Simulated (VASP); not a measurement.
# Tl (Im-3m) in VASP: notebook

Runs on Tl. Level: r2SCAN. Tasks: single point.

Program: VASP 6.6.1. These are calculated values, not measurements. Logs are shortened: lines on timing, memory, paths and dates and some standing lists are left out, and cuts for length are marked.

## 1. The cell of the first run

Symmetry: Im-3m, No. 229, cubic system. The conventional cell has a = 3.919 Å, b = 3.919 Å, c = 3.919 Å, α = 90.00°, β = 90.00°, γ = 90.00°. Within 4.5 Å of Tl (site symmetry m-3m) lie 14 Tl at 3.39 to 3.92 Å.

This isn't the form of Tl at room conditions, which is hcp.

## 2. Single point, r2SCAN

File POSCAR:

```
Tl
1.0
   -1.9595672367      1.9595672367      1.9595672367
    1.9595672367     -1.9595672367      1.9595672367
    1.9595672367      1.9595672367     -1.9595672367
Tl
1
Direct
    0.0000000000      0.0000000000      0.0000000000
```

File INCAR.step1:

```
SYSTEM = Tl
ALGO     = Normal         ! electronic algorithm
EDIFF    = 1E-4           ! SCF threshold, eV
ENCUT    = 520            ! plane-wave cutoff, eV
GGA      = PE             ! functional
ISMEAR   = -1             ! smearing method
LASPH    = .TRUE.         ! aspherical terms in the spheres
LCHARG   = .FALSE.        ! write CHGCAR
LREAL    = .FALSE.        ! projectors in reciprocal space
LWAVE    = .TRUE.         ! write WAVECAR
NBANDS   = 12             ! bands
NELM     = 100            ! most SCF steps
PREC     = Accurate       ! precision mode
SIGMA    = 0.1            ! smearing width, eV
```

File INCAR.step2:

```
SYSTEM = Tl
ALGO     = Normal         ! electronic algorithm
EDIFF    = 1E-7           ! SCF threshold, eV
ENCUT    = 520            ! plane-wave cutoff, eV
ISIF     = 2              ! what is computed and relaxed
ISMEAR   = -1             ! smearing method
ISTART   = 1            
LASPH    = .TRUE.         ! aspherical terms in the spheres
LCHARG   = .FALSE.        ! write CHGCAR
LMIXTAU  = .TRUE.       
LREAL    = .FALSE.        ! projectors in reciprocal space
LWAVE    = .FALSE.        ! write WAVECAR
METAGGA  = R2SCAN         ! meta-GGA
NBANDS   = 12             ! bands
NELM     = 100            ! most SCF steps
PREC     = Accurate       ! precision mode
SIGMA    = 0.1            ! smearing width, eV
```

File KPOINTS:

```
k-points
0
G
  12 12 12
  0 0 0
```

Potentials or basis: VASP PAW PBE potentials, release 64 (Tl_d).

On the command line:

```bash
$ cat potpaw_PBE.64/Tl_d/POTCAR > POTCAR
$ cp INCAR.step1 INCAR
$ mpirun -np 1 vasp_std > vasp.out
$ cp INCAR.step2 INCAR
$ mpirun -np 1 vasp_std > vasp.out
```

OUTCAR:

```text
SYSTEM = Tl
   EDIFF = 1E-7
   ENCUT = 520
   ISIF = 2
   ISMEAR = -1
   ISTART = 1
   LASPH = .TRUE.
   LREAL = .FALSE.
   METAGGA = R2SCAN
   NELM = 100
   PREC = Accurate

 ion  position               nearest neighbor table
   1  0.000  0.000  0.000-

  LATTYP: Found a body centered cubic cell.
 ALAT       =     3.9191344734

  Lattice vectors:

 A1 = (  -1.9595672367,   1.9595672367,   1.9595672367)
 A2 = (   1.9595672367,  -1.9595672367,   1.9595672367)
 A3 = (   1.9595672367,   1.9595672367,  -1.9595672367)

Analysis of symmetry for initial positions (statically):
=====================================================================
 Subroutine PRICEL returns:
 Original cell was already a primitive cell.

 Routine SETGRP: Setting up the symmetry group for a
 body centered cubic supercell.

 Subroutine GETGRP returns: Found 48 space group operations
 (whereof 48 operations were pure point group operations)
 out of a pool of 48 trial point group operations.

The static configuration has the point symmetry O_h .

Analysis of symmetry for dynamics (positions and initial velocities):
=====================================================================
 Subroutine PRICEL returns:
 Original cell was already a primitive cell.

 Routine SETGRP: Setting up the symmetry group for a
 body centered cubic supercell.

 Subroutine GETGRP returns: Found 48 space group operations
 (whereof 48 operations were pure point group operations)
 out of a pool of 48 trial point group operations.

The dynamic configuration has the point symmetry O_h .

 Subroutine INISYM returns: Found 48 space group operations
 (whereof 48 operations are pure point group operations),
 and found     1 'primitive' translations

----------------------------------------------------------------------------------------

                                     Primitive cell

  volume of cell :      30.0982

  direct lattice vectors                    reciprocal lattice vectors
    -1.959567237  1.959567237  1.959567237     0.000000000  0.255158379  0.255158379
     1.959567237 -1.959567237  1.959567237     0.255158379  0.000000000  0.255158379
     1.959567237  1.959567237 -1.959567237     0.255158379  0.255158379  0.000000000

  length of vectors
     3.394070015  3.394070015  3.394070015     0.360848440  0.360848440  0.360848440

  position of ions in fractional coordinates (direct lattice)
     0.000000000  0.000000000  0.000000000

  ion indices of the primitive-cell ions
   primitive index   ion index
                 1           1
[... 80 lines left out ...]
   POTIM  = 0.5000    time-step for ionic-motion
   TEBEG  =    0.0;   TEEND  =   0.0 temperature during run
   PSTRESS=    0.0 pullay stress
   NELECT =      13.0000    total number of electrons
   NUPDOWN=      -1.0000    fix difference up-down
   EMIN   =  10.00;   EMAX   =-10.00  energy-range for DOS
   EFERMI =   0.00;   METHOD = LEGACY
   ISMEAR =    -1;   SIGMA  =   0.10  broadening in eV -4-tet -1-fermi 0-gaus
   EFERMI_NEDOS =   21; number of points for ismear=-14 and -15
   IALGO  =     38    algorithm
   IMIX   =      4    mixing-type and parameters
     AMIX     =   0.40;   BMIX     =  1.00
     AMIX_MAG =   1.60;   BMIX_MAG =  1.00
  volume/ion in A,a.u.               =      30.10       203.11
  Fermi-wavevector in a.u.,A,eV,Ry     =   1.237492  2.338521 20.835782  1.531387
  Thomas-Fermi vector in A             =   2.372057
   LORBIT       =      0    0 simple, 1 ext, 2 COOP (PROOUT), +10 PAW based schemes
   METAGGA = R2SCAN    functional components
   LHFCALC =     F    Hartree Fock is set to
   AEXX    =    0.0000 exact exchange contribution
   IVDW    =     0    specifies the selected vdW correction
   LEPSILON=     F    determine dielectric tensor
   LRPA    =     F    only Hartree local field effects (RPA)
 non-spin polarized calculation
  energy-cutoff  :      520.00
  volume of cell :       30.10
 maximum number of plane-waves:       856
 NGX is ok and might be reduce to    28

 number of electron      13.0000004 magnetization

 Free energy of the ion-electron system (eV)
  ---------------------------------------------------
  ext. energy  EPLUGINS =         0.00000000
  ---------------------------------------------------
  free energy    TOTEN  =       -53.17899230 eV

  energy without entropy =      -53.15931820  energy(sigma->0) =      -53.16915525

 E-fermi :   6.0064     XC(G=0): -10.5403

 val. band max:        5.9319593511   @ k =   0.2500   0.2500   0.0000
 cond. band min:       6.0260348841   @ k =  -0.4167   0.4167   0.2500
 fundamental gap:      0.0940755330
 Fermi energy:         6.0064332957

 k-point     1 :       0.0000    0.0000    0.0000
  band No.  band energies     occupation
      1      -6.1600      2.00000
      2      -6.1600      2.00000
      3      -6.1600      2.00000
      4      -5.7636      2.00000
      5      -5.7636      2.00000
      6      -4.0847      2.00000
      7      16.6026      0.00000
      8      16.6026      0.00000
      9      16.6026      0.00000
     10      18.9419      0.00000
     11      18.9419      0.00000
     12      18.9419      0.00000
[... 331 lines left out ...]
 k-point    24 :       0.4167    0.0833    0.0833
  band No.  band energies     occupation
      1      -6.2957      2.00000
      2      -6.2185      2.00000
      3      -5.7825      2.00000
      4      -5.7640      2.00000
      5      -5.5952      2.00000
      6       0.8485      2.00000
      7       3.8638      2.00000
      8      10.0021      0.00000
      9      11.6489      0.00000
     10      18.6777      0.00000
     11      19.4665      0.00000
     12      23.2095      0.00000

 [... further k-points ...]

------------------------ aborting loop because EDIFF is reached ----------------------------------------

  FORCE on cell =-STRESS in cart. coord.  units (eV):
  Direction    XX          YY          ZZ          XY          YZ          ZX
  --------------------------------------------------------------------------------------
  -------------------------------------------------------------------------------------
  Total       -0.0042128     -0.0042128     -0.0042128      0.0000000     -0.0000000     -0.0000000
  in kB       -0.2242565     -0.2242565     -0.2242565      0.0000000     -0.0000000     -0.0000000
  external PRESSURE =      -0.2242565 kB  Pullay stress =       0.0000000 kB

 VOLUME and BASIS-vectors are now :
 -----------------------------------------------------------------------------
  energy-cutoff  :      520.00
  volume of cell :       30.10
      direct lattice vectors                 reciprocal lattice vectors
    -1.959567237  1.959567237  1.959567237     0.000000000  0.255158379  0.255158379
     1.959567237 -1.959567237  1.959567237     0.255158379  0.000000000  0.255158379
     1.959567237  1.959567237 -1.959567237     0.255158379  0.255158379  0.000000000

 POSITION                                       TOTAL-FORCE (eV/Angst)
 -----------------------------------------------------------------------------------
      0.00000      0.00000      0.00000         0.000000     -0.000000     -0.000000
 -----------------------------------------------------------------------------------
    total drift:                               -0.000000     -0.000000     -0.000000

  FREE ENERGIE OF THE ION-ELECTRON SYSTEM (eV)
  ---------------------------------------------------
  free  energy   TOTEN  =       -53.1789923050 eV

  energy  without entropy=      -53.1593181956  energy(sigma->0) =      -53.16915525
```

OUTCAR.step1:

```text
SYSTEM = Tl
   EDIFF = 1E-4
   ENCUT = 520
   GGA = PE
   ISMEAR = -1
   LASPH = .TRUE.
   LREAL = .FALSE.
[... 576 lines left out ...]
 -----------------------------------------------------------------------------------
      0.00000      0.00000      0.00000        -0.000000     -0.000000     -0.000000
 -----------------------------------------------------------------------------------
    total drift:                               -0.000000     -0.000000     -0.000000

  FREE ENERGIE OF THE ION-ELECTRON SYSTEM (eV)
  ---------------------------------------------------
  free  energy   TOTEN  =        -2.2226733448 eV

  energy  without entropy=       -2.2028656484  energy(sigma->0) =       -2.21276950
```

Run time: 2.9 min. Hardware: 1 thread of Intel Xeon 8259CL, shared host; peak memory 0.18 GiB.

What came out:

* Free energy: -53.1790 eV
* Pressure: 0.0 GPa
* Band gap on the k mesh: zero (an odd number of electrons rules out a gap without spin polarisation)

Caveat: the PAW data sets were made with another functional, which shifts forces and pressure a little; spin-orbit coupling is left out, which moves the levels of the heavy elements.

## 3. Single point, r2SCAN (26.49 Å³/atom)

This run uses another cell than the first one, of 26.49 Å³/atom.

File POSCAR:

```
Tl
1.0
   -1.8778218738      1.8778218738      1.8778218738
    1.8778218738     -1.8778218738      1.8778218738
    1.8778218738      1.8778218738     -1.8778218738
Tl
1
Direct
    0.0000000000      0.0000000000      0.0000000000
```

File INCAR.step1:

```
PREC = Accurate
ENCUT = 520
ISMEAR = -1
SIGMA = 0.1
LREAL = F
LASPH = T
NELM = 60
NBANDS = 12
GGA = PE
ALGO = Normal
EDIFF = 1E-4
LWAVE = T
LCHARG = F
```

File INCAR.step2:

```
PREC = Accurate
ENCUT = 520
EDIFF = 1E-6
ISMEAR = -1
SIGMA = 0.1
LREAL = F
LASPH = T
NELM = 60
ALGO = Normal
ISIF = 2
LWAVE = F
LCHARG = F
METAGGA = R2SCAN
LMIXTAU = T
NBANDS = 12
ISTART = 1
```

File KPOINTS:

```
regular mesh
0
Gamma
  13 13 13
```

Potentials or basis: VASP PAW PBE potentials, release 64 (Tl_d).

On the command line:

```bash
$ cat potpaw_PBE.64/Tl_d/POTCAR > POTCAR
$ cp INCAR.step1 INCAR
$ mpirun -np 1 vasp_std > vasp.out
$ cp INCAR.step2 INCAR
$ mpirun -np 1 vasp_std > vasp.out
```

OUTCAR:

```text
PREC = Accurate
   ENCUT = 520
   EDIFF = 1E-6
   ISMEAR = -1
   LREAL = F
   LASPH = T
   NELM = 60
   ISIF = 2
   METAGGA = R2SCAN
   ISTART = 1

 ion  position               nearest neighbor table
   1  0.000  0.000  0.000-

  LATTYP: Found a body centered cubic cell.
 ALAT       =     3.7556437476

  Lattice vectors:

 A1 = (  -1.8778218738,   1.8778218738,   1.8778218738)
 A2 = (   1.8778218738,  -1.8778218738,   1.8778218738)
 A3 = (   1.8778218738,   1.8778218738,  -1.8778218738)

Analysis of symmetry for initial positions (statically):
=====================================================================
 Subroutine PRICEL returns:
 Original cell was already a primitive cell.

 Routine SETGRP: Setting up the symmetry group for a
 body centered cubic supercell.

 Subroutine GETGRP returns: Found 48 space group operations
 (whereof 48 operations were pure point group operations)
 out of a pool of 48 trial point group operations.

The static configuration has the point symmetry O_h .

Analysis of symmetry for dynamics (positions and initial velocities):
=====================================================================
 Subroutine PRICEL returns:
 Original cell was already a primitive cell.

 Routine SETGRP: Setting up the symmetry group for a
 body centered cubic supercell.

 Subroutine GETGRP returns: Found 48 space group operations
 (whereof 48 operations were pure point group operations)
 out of a pool of 48 trial point group operations.

The dynamic configuration has the point symmetry O_h .

 Subroutine INISYM returns: Found 48 space group operations
 (whereof 48 operations are pure point group operations),
 and found     1 'primitive' translations

----------------------------------------------------------------------------------------

                                     Primitive cell
[... 113 lines left out ...]
   LORBIT       =      0    0 simple, 1 ext, 2 COOP (PROOUT), +10 PAW based schemes
   METAGGA = R2SCAN    functional components
   LHFCALC =     F    Hartree Fock is set to
   AEXX    =    0.0000 exact exchange contribution
   IVDW    =     0    specifies the selected vdW correction
   LEPSILON=     F    determine dielectric tensor
   LRPA    =     F    only Hartree local field effects (RPA)
 non-spin polarized calculation
  energy-cutoff  :      520.00
  volume of cell :       26.49
 maximum number of plane-waves:       724
   NGX = 13   NGY = 13   NGZ = 13

 number of electron      12.9999994 magnetization

 Free energy of the ion-electron system (eV)
  ---------------------------------------------------
  ext. energy  EPLUGINS =         0.00000000
  ---------------------------------------------------
  free energy    TOTEN  =       -53.12171145 eV

  energy without entropy =      -53.10568058  energy(sigma->0) =      -53.11369602

 E-fermi :   7.3937     XC(G=0): -11.2653

 val. band max:        7.3752434973   @ k =  -0.3846   0.3846   0.1538
 cond. band min:       7.4376377794   @ k =  -0.3077   0.4615   0.0769
 fundamental gap:      0.0623942821
 Fermi energy:         7.3936747877

 k-point     1 :       0.0000    0.0000    0.0000
  band No.  band energies     occupation
      1      -4.9996      2.00000
      2      -4.9996      2.00000
      3      -4.9996      2.00000
      4      -4.4615      2.00000
      5      -4.4615      2.00000
      6      -3.6335      2.00000
      7      19.4409      0.00000
      8      19.4409      0.00000
      9      19.4409      0.00000
     10      20.6363      0.00000
     11      20.6363      0.00000
     12      20.6363      0.00000
[... 331 lines left out ...]
 k-point    24 :       0.2308    0.0769    0.0769
  band No.  band energies     occupation
      1      -5.1386      2.00000
      2      -5.0578      2.00000
      3      -4.5271      2.00000
      4      -4.4662      2.00000
      5      -4.4617      2.00000
      6      -0.7784      2.00000
      7       9.3478      0.00000
      8      13.3026      0.00000
      9      14.4894      0.00000
     10      21.4766      0.00000
     11      21.7309      0.00000
     12      23.5907      0.00000

 [... further k-points ...]

------------------------ aborting loop because EDIFF is reached ----------------------------------------

  FORCE on cell =-STRESS in cart. coord.  units (eV):
  Direction    XX          YY          ZZ          XY          YZ          ZX
  --------------------------------------------------------------------------------------
  -------------------------------------------------------------------------------------
  Total        0.9413779      0.9413779      0.9413779      0.0000000      0.0000000     -0.0000000
  in kB       56.9444536     56.9444536     56.9444536      0.0000000      0.0000000     -0.0000000
  external PRESSURE =      56.9444536 kB  Pullay stress =       0.0000000 kB

 VOLUME and BASIS-vectors are now :
 -----------------------------------------------------------------------------
  energy-cutoff  :      520.00
  volume of cell :       26.49
      direct lattice vectors                 reciprocal lattice vectors
    -1.877821874  1.877821874  1.877821874     0.000000000  0.266265937  0.266265937
     1.877821874 -1.877821874  1.877821874     0.266265937  0.000000000  0.266265937
     1.877821874  1.877821874 -1.877821874     0.266265937  0.266265937  0.000000000

 POSITION                                       TOTAL-FORCE (eV/Angst)
 -----------------------------------------------------------------------------------
      0.00000      0.00000      0.00000        -0.000000      0.000000     -0.000000
 -----------------------------------------------------------------------------------
    total drift:                                0.000000      0.000000      0.000000

  FREE ENERGIE OF THE ION-ELECTRON SYSTEM (eV)
  ---------------------------------------------------
  free  energy   TOTEN  =       -53.1217114495 eV

  energy  without entropy=      -53.1056805829  energy(sigma->0) =      -53.11369602
```

OUTCAR.step1:

```text
PREC = Accurate
   ENCUT = 520
   ISMEAR = -1
   LREAL = F
   LASPH = T
   NELM = 60
[... 573 lines left out ...]

 POSITION                                       TOTAL-FORCE (eV/Angst)
 -----------------------------------------------------------------------------------
      0.00000      0.00000      0.00000         0.000000      0.000000     -0.000000
 -----------------------------------------------------------------------------------
    total drift:                               -0.000000      0.000000      0.000000

  FREE ENERGIE OF THE ION-ELECTRON SYSTEM (eV)
  ---------------------------------------------------
  free  energy   TOTEN  =        -2.1354428675 eV

  energy  without entropy=       -2.1190488469  energy(sigma->0) =       -2.12724586
```

Run time: 85 s. Hardware: 1 thread of Intel Xeon 8259CL, shared host; peak memory 0.16 GiB.

What came out:

```yaml
Free_energy: -53.1217 eV
Pressure: 5.7 GPa
Band_gap_on_the_k_mesh: zero (an odd number of electrons rules out a gap without spin polarisation)
```

Caveat: the cell stands under pressure; the PAW data sets were made with another functional, which shifts forces and pressure a little; spin-orbit coupling is left out, which moves the levels of the heavy elements.

(Part 1 of 2 ends here.)

The gap in the log of VASP goes by the Fermi energy; the results here count the filled bands.